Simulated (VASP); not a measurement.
# InAs (an interface model) in VASP: single point with PBE

Aim: the single point of InAs (an interface model) with PBE.

Everything below comes from runs of VASP 6.6.1. Logs are shortened: lines on timing, memory, paths and dates and some standing lists are left out, and cuts for length are marked.

### 1 The cell of the first run

The cell holds layers of an interface, 16 atoms: a = 4.374 Å, b = 6.186 Å, c = 17.498 Å, α = 90.00°, β = 90.00°, γ = 90.00°.

### 2 Single point, PBE

Input file INCAR:

```
SYSTEM = InAs
ALGO = Normal
EDIFF = 1E-6
ENCUT = 400
GGA = PE
GGA_COMPAT = .FALSE.
ISIF = 2
ISMEAR = 0
LASPH = .TRUE.
LCHARG = .FALSE.
LREAL = .FALSE.
LWAVE = .FALSE.
NBANDS = 86
NELM = 120
PREC = Accurate
SIGMA = 0.1
```

Input file KPOINTS:

```
k-points
0
G
  8 6 2
  0 0 0
```

Input file POSCAR:

```
InAs
1.0
    4.3743937299      0.0000000000      0.0000000000
    0.0000000000      6.1863269400      0.0000000000
    0.0000000000      0.0000000000     17.4975749196
In As
8 8
Direct
    0.0000000000      0.0000000000      0.0000000000
    0.5000000000      0.5000000000      0.1250000000
    1.0000000000      0.0000000000      0.2500000000
    0.5000000000      0.5000000000      0.3750000000
    0.0000000000      0.7500000000      0.6250000000
    0.5000000000      0.2500000000      0.5000000000
    0.0000000000      0.7500000000      0.8750000000
    0.5000000000      0.2500000000      0.7500000000
    0.0000000000      0.7500000000      0.1250000000
    0.5000000000      0.2500000000      0.0000000000
    0.0000000000      0.7500000000      0.3750000000
    0.5000000000      0.2500000000      0.2500000000
    1.0000000000      0.0000000000      0.5000000000
    0.5000000000      0.5000000000      0.6250000000
    1.0000000000      0.0000000000      0.7500000000
    0.5000000000      0.5000000000      0.8750000000
```

Potentials or basis: VASP PAW PBE potentials, release 64 (In_d, As).

Command:

```
cat potpaw_PBE.64/In_d/POTCAR potpaw_PBE.64/As/POTCAR > POTCAR
mpirun -np 1 vasp_std > vasp.out
```

OUTCAR:

```text
SYSTEM = InAs
   EDIFF = 1E-6
   ENCUT = 400
   GGA = PE
   ISIF = 2
   ISMEAR = 0
   LASPH = .TRUE.
   LREAL = .FALSE.
   NELM = 120
   PREC = Accurate

 ion  position               nearest neighbor table
   1  0.000  0.000  0.000-   7 2.68   9 2.68  10 2.68  10 2.68
   2  0.500  0.500  0.125-   9 2.68  10 2.68  12 2.68   9 2.68
   3  0.000  0.000  0.250-   9 2.68  11 2.68  12 2.68  12 2.68
   4  0.500  0.500  0.375-   6 2.68  11 2.68  12 2.68  11 2.68
   5  0.000  0.750  0.625-  13 2.68  14 2.68  15 2.68  14 2.68
   6  0.500  0.250  0.500-   4 2.68  13 2.68  14 2.68  13 2.68
[... 8 lines left out ...]
  15  0.000  0.000  0.750-   5 2.68   7 2.68   8 2.68   8 2.68
  16  0.500  0.500  0.875-   7 2.68   8 2.68  10 2.68   7 2.68

  LATTYP: Found a simple orthorhombic cell.
 ALAT       =     4.3743937299
 B/A-ratio  =     1.4142135624
 C/A-ratio  =     4.0000000000

  Lattice vectors:

 A1 = (   4.3743937299,   0.0000000000,   0.0000000000)
 A2 = (   0.0000000000,   6.1863269400,   0.0000000000)
 A3 = (   0.0000000000,   0.0000000000,  17.4975749196)

Analysis of symmetry for initial positions (statically):
=====================================================================
 Subroutine PRICEL returns:
 Original cell was already a primitive cell.

 Routine SETGRP: Setting up the symmetry group for a
 simple orthorhombic supercell.

 Subroutine GETGRP returns: Found  8 space group operations
 (whereof  2 operations were pure point group operations)
 out of a pool of  8 trial point group operations.

The static configuration has the point symmetry C_1h.
 The point group associated with its full space group is D_2h.

Analysis of symmetry for dynamics (positions and initial velocities):
=====================================================================
 Subroutine PRICEL returns:
 Original cell was already a primitive cell.

 Routine SETGRP: Setting up the symmetry group for a
 simple orthorhombic supercell.

 Subroutine GETGRP returns: Found  8 space group operations
 (whereof  2 operations were pure point group operations)
 out of a pool of  8 trial point group operations.

The dynamic configuration has the point symmetry C_1h.
 The point group associated with its full space group is D_2h.

 Subroutine INISYM returns: Found  8 space group operations
 (whereof  2 operations are pure point group operations),
 and found     1 'primitive' translations

----------------------------------------------------------------------------------------

                                     Primitive cell

  volume of cell :     473.5094

  direct lattice vectors                    reciprocal lattice vectors
     4.374393730  0.000000000  0.000000000     0.228603107  0.000000000  0.000000000
     0.000000000  6.186326940  0.000000000     0.000000000  0.161646807  0.000000000
     0.000000000  0.000000000 17.497574920     0.000000000  0.000000000  0.057150777

  length of vectors
     4.374393730  6.186326940 17.497574920     0.228603107  0.161646807  0.057150777

  position of ions in fractional coordinates (direct lattice)
     0.000000000  0.000000000  0.000000000
     0.500000000  0.500000000  0.125000000
     0.000000000  0.000000000  0.250000000
     0.500000000  0.500000000  0.375000000
     0.000000000  0.750000000  0.625000000
     0.500000000  0.250000000  0.500000000
[... 8 lines left out ...]
     0.000000000  0.000000000  0.750000000
     0.500000000  0.500000000  0.875000000

  ion indices of the primitive-cell ions
   primitive index   ion index
                 1           1
                 2           2
                 3           3
                 4           4
                 5           5
                 6           6
[... 8 lines left out ...]
                15          15
                16          16

----------------------------------------------------------------------------------------

 KPOINTS: k-points

Automatic generation of k-mesh.
 Grid dimensions read from file:
 generate k-points for:    8    6    2

 Generating k-lattice:

  Cartesian coordinates                     Fractional coordinates (reciprocal lattice)
     0.028575388  0.000000000  0.000000000     0.125000000  0.000000000  0.000000000
     0.000000000  0.026941135  0.000000000     0.000000000  0.166666667  0.000000000
     0.000000000  0.000000000  0.028575388     0.000000000  0.000000000  0.500000000

  Length of vectors
     0.028575388  0.026941135  0.028575388

  Shift w.r.t. Gamma in fractional coordinates (k-lattice)
     0.000000000  0.000000000  0.000000000

 Subroutine IBZKPT returns following result:
 ===========================================

 Found     40 irreducible k-points:

 Following reciprocal coordinates:
            Coordinates               Weight
  0.000000  0.000000  0.000000      1.000000
  0.125000  0.000000  0.000000      2.000000
  0.250000  0.000000  0.000000      2.000000
  0.375000  0.000000  0.000000      2.000000
  0.500000  0.000000  0.000000      1.000000
  0.000000  0.166667  0.000000      2.000000
[... 16 lines left out ...]
  0.250000  0.000000  0.500000      2.000000
  0.375000  0.000000  0.500000      2.000000
 [... further k-points ...]
   k-points           NKPTS =     40   k-points in BZ     NKDIM =     40   number of bands    NBANDS=     86
   number of dos      NEDOS =    301   number of ions     NIONS =     16
   total plane-waves  NPLWV = 144000
   dimension x,y,z NGX =    30 NGY =   40 NGZ =  120
   dimension x,y,z NGXF=    60 NGYF=   80 NGZF=  240
   ions per type =               8   8
   NGX,Y,Z   is equivalent  to a cutoff of  11.40, 10.75, 11.40 a.u.
   NGXF,Y,Z  is equivalent  to a cutoff of  22.80, 21.50, 22.80 a.u.
 SYSTEM =  InAs
   PREC   = accura    normal or accurate (medium, high low for compatibility)
   ISTART =      0    job   : 0-new  1-cont  2-samecut
   ICHARG =      2    charge: 1-file 2-atom 10-const
   ISPIN  =      1    spin polarized calculation?
   LNONCOLLINEAR =      F non collinear calculations
   LSORBIT =      F    spin-orbit coupling
   LASPH  =      T    aspherical Exc in radial PAW
   ENCUT  =  400.0 eV  29.40 Ry    5.42 a.u.   7.13 10.09 28.53*2*pi/ulx,y,z
   NELM   =    120;   NELMIN=  2; NELMDL= -5     # of ELM steps
   EDIFF  = 0.1E-05   stopping-criterion for ELM
   LREAL  =      F    real-space projection
   EDIFFG = 0.1E-04   stopping-criterion for IOM
   NSW    =      0    number of steps for IOM
   IBRION =     -1    ionic relax: 0-MD 1-quasi-New 2-CG
   NFREE  =      0    steps in history (QN), initial steepest desc. (CG)
   ISIF   =      2    stress and relaxation
   ISYM   =      2    0-nonsym 1-usesym 2-fastsym
   POTIM  = 0.5000    time-step for ionic-motion
   TEBEG  =    0.0;   TEEND  =   0.0 temperature during run
   PSTRESS=    0.0 pullay stress
   NELECT =     144.0000    total number of electrons
   NUPDOWN=      -1.0000    fix difference up-down
   EMIN   =  10.00;   EMAX   =-10.00  energy-range for DOS
   EFERMI =   0.00;   METHOD = LEGACY
   ISMEAR =     0;   SIGMA  =   0.10  broadening in eV -4-tet -1-fermi 0-gaus
   EFERMI_NEDOS =   21; number of points for ismear=-14 and -15
   IALGO  =     38    algorithm
   IMIX   =      4    mixing-type and parameters
     AMIX     =   0.40;   BMIX     =  1.00
     AMIX_MAG =   1.60;   BMIX_MAG =  1.00
  volume/ion in A,a.u.               =      29.59       199.71
  Fermi-wavevector in a.u.,A,eV,Ry     =   1.100912  2.080423 16.490374  1.212008
  Thomas-Fermi vector in A             =   2.237331
   LORBIT       =      0    0 simple, 1 ext, 2 COOP (PROOUT), +10 PAW based schemes
   GGA     = PE    functional components
   LHFCALC =     F    Hartree Fock is set to
   AEXX    =    0.0000 exact exchange contribution
   IVDW    =     0    specifies the selected vdW correction
   LEPSILON=     F    determine dielectric tensor
   LRPA    =     F    only Hartree local field effects (RPA)
 non-spin polarized calculation
 Gauss-broadening in eV      SIGMA  =   0.10
  energy-cutoff  :      400.00
  volume of cell :      473.51
 maximum number of plane-waves:      8656
 NGX is ok and might be reduce to    30

 number of electron     143.9999893 magnetization

 Free energy of the ion-electron system (eV)
  ---------------------------------------------------
  ext. energy  EPLUGINS =         0.00000000
  ---------------------------------------------------
  free energy    TOTEN  =       -60.10333135 eV

  energy without entropy =      -60.09745622  energy(sigma->0) =      -60.10039379

 E-fermi :   4.4082     XC(G=0):  -8.8044

 val. band max:        4.4036905413   @ k =   0.5000   0.5000   0.0000
 cond. band min:       4.4783842293   @ k =   0.3750   0.3333   0.0000
 fundamental gap:      0.0746936881
 Fermi energy:         4.4081896240

 k-point     1 :       0.0000    0.0000    0.0000
  band No.  band energies     occupation
      1     -10.6412      2.00000
      2     -10.6404      2.00000
      3     -10.5094      2.00000
      4     -10.5047      2.00000
      5     -10.4652      2.00000
      6     -10.4647      2.00000
[... 76 lines left out ...]
     83       6.5420      0.00000
     84       7.6549      0.00000

 k-point     2 :       0.1250    0.0000    0.0000
  band No.  band energies     occupation
      1     -10.6383      2.00000
      2     -10.6375      2.00000
      3     -10.5075      2.00000
      4     -10.5026      2.00000
      5     -10.4716      2.00000
      6     -10.4693      2.00000
[... 1903 lines left out ...]
     83       7.2168      0.00000
     84       7.2168      0.00000

 k-point    24 :       0.3750    0.0000    0.5000
  band No.  band energies     occupation
      1     -10.6249      2.00000
      2     -10.6249      2.00000
      3     -10.5066      2.00000
      4     -10.5066      2.00000
      5     -10.4961      2.00000
      6     -10.4961      2.00000
[... 76 lines left out ...]
     83       7.1095      0.00000
     84       7.1095      0.00000

 [... further k-points ...]

 [bands above 84 left out]

------------------------ aborting loop because EDIFF is reached ----------------------------------------

  FORCE on cell =-STRESS in cart. coord.  units (eV):
  Direction    XX          YY          ZZ          XY          YZ          ZX
  --------------------------------------------------------------------------------------
  -------------------------------------------------------------------------------------
  Total        3.7644982      2.2638106      1.2250319      0.0000000      0.0000000      0.0000000
  in kB       12.7376431      7.6598820      4.1450461      0.0000000      0.0000000      0.0000000
  external PRESSURE =       8.1808571 kB  Pullay stress =       0.0000000 kB

 VOLUME and BASIS-vectors are now :
 -----------------------------------------------------------------------------
  energy-cutoff  :      400.00
  volume of cell :      473.51
      direct lattice vectors                 reciprocal lattice vectors
     4.374393730  0.000000000  0.000000000     0.228603107  0.000000000  0.000000000
     0.000000000  6.186326940  0.000000000     0.000000000  0.161646807  0.000000000
     0.000000000  0.000000000 17.497574920     0.000000000  0.000000000  0.057150777

 POSITION                                       TOTAL-FORCE (eV/Angst)
 -----------------------------------------------------------------------------------
      0.00000      0.00000      0.00000         0.000000      0.270562      0.327937
      2.18720      3.09316      2.18720         0.000000      0.065425      0.004833
      0.00000      0.00000      4.37439         0.000000      0.065425     -0.004833
      2.18720      3.09316      6.56159         0.000000      0.270562     -0.327937
      0.00000      4.63975     10.93598        -0.000000     -0.065425      0.004833
      2.18720      1.54658      8.74879        -0.000000     -0.270562      0.327937
[... 8 lines left out ...]
      0.00000      0.00000     13.12318         0.000000     -0.157427     -0.199697
      2.18720      3.09316     15.31038         0.000000     -0.773720      0.539033
 -----------------------------------------------------------------------------------
    total drift:                                0.000000     -0.000000      0.000000

  FREE ENERGIE OF THE ION-ELECTRON SYSTEM (eV)
  ---------------------------------------------------
  free  energy   TOTEN  =       -60.1033313533 eV

  energy  without entropy=      -60.0974562212  energy(sigma->0) =      -60.10039379
```

Run time: 11 min. Hardware: 1 thread of AMD EPYC 9R45 (Zen 5), shared host; peak memory 0.84 GiB.

Results:

```yaml
Free_energy: -60.1033 eV
Pressure: 0.8 GPa
Largest_force: 0.943 eV/Å
Band_gap_on_the_k_mesh: zero (bands 72 and 73 overlap by 0.08 eV)
```

Forces on the atoms (eV/Å):
```
In   0.000  0.271  0.328
In   0.000  0.065  0.005
In   0.000  0.065 -0.005
In   0.000  0.271 -0.328
In   0.000 -0.065  0.005
In   0.000 -0.271  0.328
In   0.000 -0.271 -0.328
In   0.000 -0.065 -0.005
As   0.000  0.157  0.200
As   0.000  0.774 -0.539
As   0.000  0.774  0.539
As   0.000  0.157 -0.200
As   0.000 -0.774 -0.539
As   0.000 -0.157  0.200
As   0.000 -0.157 -0.200
As   0.000 -0.774  0.539
```

Levels at points of the mesh, in eV from the Fermi level:
```
           k point  band 69  band 70  band 71  band 72  band 73  band 74  band 75  band 76
(0.00, 0.00, 0.00)    -0.82    -0.75    -0.64    -0.51     0.14     0.67     1.30     1.36
(0.50, 0.00, 0.00)    -2.24    -2.24    -1.08    -1.08     0.69     0.69     1.17     1.17
(0.00, 0.50, 0.00)    -1.35    -1.35    -1.03    -1.03     0.08     0.08     0.81     0.81
(0.50, 0.50, 0.00)    -1.46    -1.46    -0.96    -0.96     0.00     0.00     1.83     1.83
(0.00, 0.00, 0.50)    -1.06    -1.06    -0.58    -0.58     0.63     0.63     1.36     1.36
(0.50, 0.00, 0.50)    -2.08    -2.08    -1.26    -1.26     0.80     0.80     1.28     1.28
(0.00, 0.50, 0.50)    -1.36    -1.36    -1.10    -1.10     0.38     0.38     0.53     0.53
(0.50, 0.50, 0.50)    -1.69    -1.69    -1.25    -1.25     0.57     0.57     1.21     1.21
```

Caveat: spin-orbit coupling is left out, which moves the levels of the heavy elements.

The gap in the log of VASP goes by the Fermi energy; the results here count the filled bands.